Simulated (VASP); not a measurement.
# PdSeO in VASP: further runs

Aim: see how the results for PdSeO move with the level of theory and the settings. Levels: PBE, r2SCAN. Tasks: single point.

Program: VASP 6.6.1. These are calculated values, not measurements. Logs are shortened: lines on timing, memory, paths and dates and some standing lists are left out, and cuts for length are marked.

### 1 The cell of the first run

The cell holds a slab with vacuum, 3 atoms: a = 3.171 Å, b = 3.171 Å, c = 29.766 Å, α = 90.00°, β = 90.00°, γ = 120.00°.

### 2 Single point, PBE

INCAR

```
SYSTEM = PdSeO
  PREC = Accurate
  ENCUT = 520
  EDIFF = 1E-6
  ISMEAR = -1
  SIGMA = 0.02
  LREAL = .FALSE.
  LASPH = .TRUE.
  NELM = 60
  ALGO = Normal
  ISIF = 2
  LWAVE = .FALSE.
  LCHARG = .FALSE.
  LDIPOL = .TRUE.
  IDIPOL = 3
  DIPOL = 0.5 0.5 0.302
  GGA = PE
  NBANDS = 18
```

KPOINTS

```
Automatic mesh
0
G
  12 12 1
  0 0 0
```

POSCAR

```
PdSeO
1.0
    3.1712586376      0.0000000000      0.0000000000
   -1.5856293188      2.7463905421      0.0000000000
    0.0000000000      0.0000000000     29.7664869208
Pd O Se
1 1 1
Direct
    0.3333333333      0.6666666667      0.3100877312
    0.6666666667      0.3333333333      0.3463460562
    0.6666666667      0.3333333333      0.2506265611
```

Potentials or basis: VASP PAW PBE potentials, release 64 (Pd, O, Se).

Command:

```console
> cat potpaw_PBE.64/Pd/POTCAR potpaw_PBE.64/O/POTCAR potpaw_PBE.64/Se/POTCAR > POTCAR
> mpirun -np 1 vasp_std > vasp.out
```

OUTCAR:

```text
SYSTEM = PdSeO
   PREC = Accurate
   ENCUT = 520
   EDIFF = 1E-6
   ISMEAR = -1
   LREAL = .FALSE.
   LASPH = .TRUE.
   NELM = 60
   ISIF = 2
   GGA = PE

 ion  position               nearest neighbor table
   1  0.333  0.667  0.310-   2 2.13   2 2.13   2 2.13   3 2.55   3 2.55   3 2.55
   2  0.667  0.333  0.346-   1 2.13   1 2.13   1 2.13
   3  0.667  0.333  0.251-   1 2.55   1 2.55   1 2.55

  LATTYP: Found a hexagonal cell.
 ALAT       =     3.1712586376
 C/A-ratio  =     9.3863321546

  Lattice vectors:

 A1 = (   3.1712586376,   0.0000000000,   0.0000000000)
 A2 = (  -1.5856293188,   2.7463905421,   0.0000000000)
 A3 = (   0.0000000000,   0.0000000000,  29.7664869208)

Analysis of symmetry for initial positions (statically):
=====================================================================
 Subroutine PRICEL returns:
 Original cell was already a primitive cell.

 Routine SETGRP: Setting up the symmetry group for a
 hexagonal supercell.

 Subroutine GETGRP returns: Found  6 space group operations
 (whereof  6 operations were pure point group operations)
 out of a pool of 24 trial point group operations.

The static configuration has the point symmetry C_3v.

Analysis of symmetry for dynamics (positions and initial velocities):
=====================================================================
 Subroutine PRICEL returns:
 Original cell was already a primitive cell.

 Routine SETGRP: Setting up the symmetry group for a
 hexagonal supercell.

 Subroutine GETGRP returns: Found  6 space group operations
 (whereof  6 operations were pure point group operations)
 out of a pool of 24 trial point group operations.

The dynamic configuration has the point symmetry C_3v.

 Subroutine INISYM returns: Found  6 space group operations
 (whereof  6 operations are pure point group operations),
 and found     1 'primitive' translations

----------------------------------------------------------------------------------------

                                     Primitive cell

  volume of cell :     259.2517

  direct lattice vectors                    reciprocal lattice vectors
     3.171258638  0.000000000  0.000000000     0.315332212  0.182057137  0.000000000
    -1.585629319  2.746390542  0.000000000     0.000000000  0.364114275  0.000000000
     0.000000000  0.000000000 29.766486921     0.000000000  0.000000000  0.033594828

  length of vectors
     3.171258638  3.171258638 29.766486921     0.364114275  0.364114275  0.033594828

  position of ions in fractional coordinates (direct lattice)
     0.333333333  0.666666667  0.310087731
     0.666666667  0.333333333  0.346346056
     0.666666667  0.333333333  0.250626561

  ion indices of the primitive-cell ions
   primitive index   ion index
                 1           1
                 2           2
                 3           3

----------------------------------------------------------------------------------------

 KPOINTS: Automatic mesh

Automatic generation of k-mesh.
 Grid dimensions read from file:
 generate k-points for:   12   12    1

 Generating k-lattice:

  Cartesian coordinates                     Fractional coordinates (reciprocal lattice)
     0.026277684  0.015171428  0.000000000     0.083333333  0.000000000  0.000000000
     0.000000000  0.030342856  0.000000000     0.000000000  0.083333333  0.000000000
     0.000000000  0.000000000  0.033594828     0.000000000  0.000000000  1.000000000

  Length of vectors
     0.030342856  0.030342856  0.033594828

  Shift w.r.t. Gamma in fractional coordinates (k-lattice)
     0.000000000  0.000000000  0.000000000

 Subroutine IBZKPT returns following result:
 ===========================================

 Found     19 irreducible k-points:

 Following reciprocal coordinates:
            Coordinates               Weight
  0.000000  0.000000  0.000000      1.000000
  0.083333  0.000000  0.000000      6.000000
  0.166667  0.000000  0.000000      6.000000
  0.250000  0.000000  0.000000      6.000000
  0.333333  0.000000  0.000000      6.000000
  0.416667  0.000000  0.000000      6.000000
[... 11 lines left out ...]
  0.333333  0.250000  0.000000     12.000000
  0.333333  0.333333  0.000000      2.000000
   k-points           NKPTS =     19   k-points in BZ     NKDIM =     19   number of bands    NBANDS=     18
   number of dos      NEDOS =    301   number of ions     NIONS =      3
   total plane-waves  NPLWV = 129024
   dimension x,y,z NGX =    24 NGY =   24 NGZ =  224
   dimension x,y,z NGXF=    48 NGYF=   48 NGZF=  448
   ions per type =               1   1   1
   NGX,Y,Z   is equivalent  to a cutoff of  12.58, 12.58, 12.51 a.u.
   NGXF,Y,Z  is equivalent  to a cutoff of  25.16, 25.16, 25.02 a.u.
 SYSTEM =  PdSeO
   PREC   = accura    normal or accurate (medium, high low for compatibility)
   ISTART =      0    job   : 0-new  1-cont  2-samecut
   ICHARG =      2    charge: 1-file 2-atom 10-const
   ISPIN  =      1    spin polarized calculation?
   LNONCOLLINEAR =      F non collinear calculations
   LSORBIT =      F    spin-orbit coupling
   LASPH  =      T    aspherical Exc in radial PAW
   ENCUT  =  520.0 eV  38.22 Ry    6.18 a.u.   5.90  5.90 55.35*2*pi/ulx,y,z
   NELM   =     60;   NELMIN=  2; NELMDL= -5     # of ELM steps
   EDIFF  = 0.1E-05   stopping-criterion for ELM
   LREAL  =      F    real-space projection
   EDIFFG = 0.1E-04   stopping-criterion for IOM
   NSW    =      0    number of steps for IOM
   IBRION =     -1    ionic relax: 0-MD 1-quasi-New 2-CG
   NFREE  =      0    steps in history (QN), initial steepest desc. (CG)
   ISIF   =      2    stress and relaxation
   ISYM   =      2    0-nonsym 1-usesym 2-fastsym
   POTIM  = 0.5000    time-step for ionic-motion
   TEBEG  =    0.0;   TEEND  =   0.0 temperature during run
   PSTRESS=    0.0 pullay stress
   NELECT =      22.0000    total number of electrons
   NUPDOWN=      -1.0000    fix difference up-down
   EMIN   =  10.00;   EMAX   =-10.00  energy-range for DOS
   EFERMI =   0.00;   METHOD = LEGACY
   ISMEAR =    -1;   SIGMA  =   0.02  broadening in eV -4-tet -1-fermi 0-gaus
   EFERMI_NEDOS =   21; number of points for ismear=-14 and -15
   IALGO  =     38    algorithm
   IMIX   =      4    mixing-type and parameters
     AMIX     =   0.40;   BMIX     =  1.00
     AMIX_MAG =   1.60;   BMIX_MAG =  1.00
  volume/ion in A,a.u.               =      86.42       583.17
  Fermi-wavevector in a.u.,A,eV,Ry     =   0.719408  1.359484  7.041665  0.517548
  Thomas-Fermi vector in A             =   1.808596
   LORBIT       =      0    0 simple, 1 ext, 2 COOP (PROOUT), +10 PAW based schemes
   GGA     = PE    functional components
   LHFCALC =     F    Hartree Fock is set to
   AEXX    =    0.0000 exact exchange contribution
   IVDW    =     0    specifies the selected vdW correction
   LEPSILON=     F    determine dielectric tensor
   LRPA    =     F    only Hartree local field effects (RPA)
 non-spin polarized calculation
  energy-cutoff  :      520.00
  volume of cell :      259.25
 maximum number of plane-waves:      7024
 NGX is ok and might be reduce to    24
   NGX = 11   NGY = 11   NGZ =111

 number of electron      21.9999991 magnetization

 dipolmoment           0.000000      0.000000      0.124547 electrons x Angstroem

 Free energy of the ion-electron system (eV)
  ---------------------------------------------------
  ext. energy  EPLUGINS =         0.00000000
  ---------------------------------------------------
  free energy    TOTEN  =       -12.81541587 eV

  energy without entropy =      -12.80513055  energy(sigma->0) =      -12.81027321

 E-fermi :  -3.8929     XC(G=0):  -2.3890

 val. band max:       -3.9109567172   @ k =   0.2500   0.1667   0.0000
 cond. band min:      -3.8862322482   @ k =   0.2500   0.0000   0.0000
 fundamental gap:      0.0247244690
 Fermi energy:        -3.8929095608

 k-point     1 :       0.0000    0.0000    0.0000
  band No.  band energies     occupation
      1     -21.9138      2.00000
      2     -18.7971      2.00000
      3      -9.9551      2.00000
      4      -8.9516      2.00000
      5      -8.9516      2.00000
      6      -7.5244      2.00000
[... 10 lines left out ...]
     17       2.0357      0.00000
     18       2.9915      0.00000

 k-point     2 :       0.0833    0.0000    0.0000
  band No.  band energies     occupation
      1     -21.8882      2.00000
      2     -18.7102      2.00000
      3      -9.8827      2.00000
      4      -9.0080      2.00000
      5      -8.9017      2.00000
      6      -7.6544      2.00000
[... 10 lines left out ...]
     17       2.1778      0.00000
     18       3.1426      0.00000

 k-point     3 :       0.1667    0.0000    0.0000
  band No.  band energies     occupation
      1     -21.8195      2.00000
      2     -18.4559      2.00000
      3      -9.7134      2.00000
      4      -9.1109      2.00000
      5      -8.7861      2.00000
      6      -7.8314      2.00000
[... 10 lines left out ...]
     17       2.5935      0.00000
     18       3.5545      0.00000

 k-point     4 :       0.2500    0.0000    0.0000
  band No.  band energies     occupation
      1     -21.7291      2.00000
      2     -18.0590      2.00000
      3      -9.6414      2.00000
      4      -9.1202      2.00000
      5      -8.7055      2.00000
      6      -8.0520      2.00000
[... 270 lines left out ...]
      4      -9.4640      2.00000
      5      -8.6461      2.00000
      6      -8.2084      2.00000
[... 10 lines left out ...]
     17       4.7478      0.00000
     18       5.4311      0.00000

 k-point    18 :       0.3333    0.2500    0.0000
  band No.  band energies     occupation
      1     -21.5308      2.00000
      2     -16.7719      2.00000
      3     -10.0510      2.00000
      4      -9.4106      2.00000
      5      -8.7984      2.00000
      6      -8.0850      2.00000
[... 10 lines left out ...]
     17       6.0838      0.00000
     18       6.4070      0.00000

 k-point    19 :       0.3333    0.3333    0.0000
  band No.  band energies     occupation
      1     -21.5203      2.00000
      2     -16.6817      2.00000
      3     -10.0355      2.00000
      4      -9.3215      2.00000
      5      -8.6757      2.00000
      6      -8.4822      2.00000
[... 10 lines left out ...]
     17       6.2047      0.00000
     18       6.6139      0.00000

------------------------ aborting loop because EDIFF is reached ----------------------------------------

 vacuum level on the upper side and lower side of the slab       (xc-potential included)         1.184        -1.279

  FORCE on cell =-STRESS in cart. coord.  units (eV):
  Direction    XX          YY          ZZ          XY          YZ          ZX
  --------------------------------------------------------------------------------------
  -------------------------------------------------------------------------------------
  Total        0.7645125      0.7645125      0.7997222      0.0000000     -0.0000000      0.0000000
  in kB        4.7246936      4.7246936      4.9422894      0.0000000     -0.0000000      0.0000000
  external PRESSURE =       4.7972255 kB  Pullay stress =       0.0000000 kB

 VOLUME and BASIS-vectors are now :
 -----------------------------------------------------------------------------
  energy-cutoff  :      520.00
  volume of cell :      259.25
      direct lattice vectors                 reciprocal lattice vectors
     3.171258638  0.000000000  0.000000000     0.315332212  0.182057137  0.000000000
    -1.585629319  2.746390542  0.000000000     0.000000000  0.364114275  0.000000000
     0.000000000  0.000000000 29.766486921     0.000000000  0.000000000  0.033594828

 POSITION                                       TOTAL-FORCE (eV/Angst)
 -----------------------------------------------------------------------------------
     -0.00000      1.83093      9.23022         0.000000     -0.000000      0.121163
      1.58563      0.91546     10.30951        -0.000000     -0.000000      0.214384
      1.58563      0.91546      7.46027         0.000000      0.000000     -0.335547
 -----------------------------------------------------------------------------------
    total drift:                               -0.000000     -0.000000      0.000316

  FREE ENERGIE OF THE ION-ELECTRON SYSTEM (eV)
  ---------------------------------------------------
  free  energy   TOTEN  =       -12.8154158723 eV

  energy  without entropy=      -12.8051305483  energy(sigma->0) =      -12.81027321

 vacuum level on the upper side and lower side of the slab         3.282         0.766
```

It took 82 s on 1 thread of Intel Xeon Platinum 8488C (Sapphire Rapids), shared host; peak memory 0.4 GiB.

What came out:

```
Free energy            : -12.8154 eV
Largest force          : 0.336 eV/Å
Band gap on the k mesh : zero (band 11 reaches -3.70 eV, above the bottom of band 12 at -3.95 eV)
```

Forces in eV/Å, atoms in the order of the input:
```
Pd   0.000  0.000  0.121
O    0.000  0.000  0.214
Se   0.000  0.000 -0.336
```

### 3 Single point, r2SCAN

POSCAR is that of step 2.

INCAR.step1

```
ALGO = Normal
DIPOL = 0.5 0.5 0.302
EDIFF = 1E-4
ENCUT = 520
GGA = PE
IDIPOL = 3
ISMEAR = -1
LASPH = True
LCHARG = False
LDIPOL = True
LREAL = False
LWAVE = True
NBANDS = 18
NELM = 80
PREC = Accurate
SIGMA = 0.02
```

INCAR.step2

```
ALGO = Normal
DIPOL = 0.5 0.5 0.302
EDIFF = 1E-7
ENCUT = 520
IDIPOL = 3
ISIF = 2
ISMEAR = -1
ISTART = 1
LASPH = True
LCHARG = False
LDIPOL = True
LMIXTAU = True
LREAL = False
LWAVE = False
METAGGA = R2SCAN
NBANDS = 18
NELM = 80
PREC = Accurate
SIGMA = 0.02
```

KPOINTS

```
k-points
0
Gamma
  12 12 1
```

Potentials or basis: VASP PAW PBE potentials, release 64 (Pd, O, Se).

Command:

```console
> cat potpaw_PBE.64/Pd/POTCAR potpaw_PBE.64/O/POTCAR potpaw_PBE.64/Se/POTCAR > POTCAR
> cp INCAR.step1 INCAR
> mpirun -np 1 vasp_std > vasp.out
> cp INCAR.step2 INCAR
> mpirun -np 1 vasp_std > vasp.out
```

It took 5.7 min on 1 thread of Intel Xeon Platinum 8488C (Sapphire Rapids), shared host; peak memory 0.44 GiB.

The run converged. Its results:

```yaml
Free_energy: -42.1964 eV
Largest_force: 0.025 eV/Å
Band_gap_on_the_k_mesh: zero (band 11 reaches -3.91 eV, above the bottom of band 12 at -4.18 eV)
```

Forces in eV/Å, atoms in the order of the input:
```
Pd   0.000  0.000  0.001
O    0.000  0.000  0.024
Se   0.000  0.000 -0.025
```

Levels at points of the mesh, in eV from the Fermi level:
| k point | band 7 | band 8 | band 9 | band 10 | band 11 | band 12 | band 13 | band 14 | band 15 | band 16 |
| --- | --- | --- | --- | --- | --- | --- | --- | --- | --- | --- |
| (0.00, 0.00, 0.00) | -3.67 | -3.67 | -0.99 | 0.21 | 0.21 | 1.79 | 1.79 | 4.11 | 5.01 | 5.43 |
| (0.50, 0.00, 0.00) | -3.46 | -2.98 | -2.27 | -1.39 | -1.16 | 0.46 | 1.23 | 5.35 | 7.19 | 8.97 |

Caveat: the PAW data sets were made with another functional, which shifts forces and pressure a little.
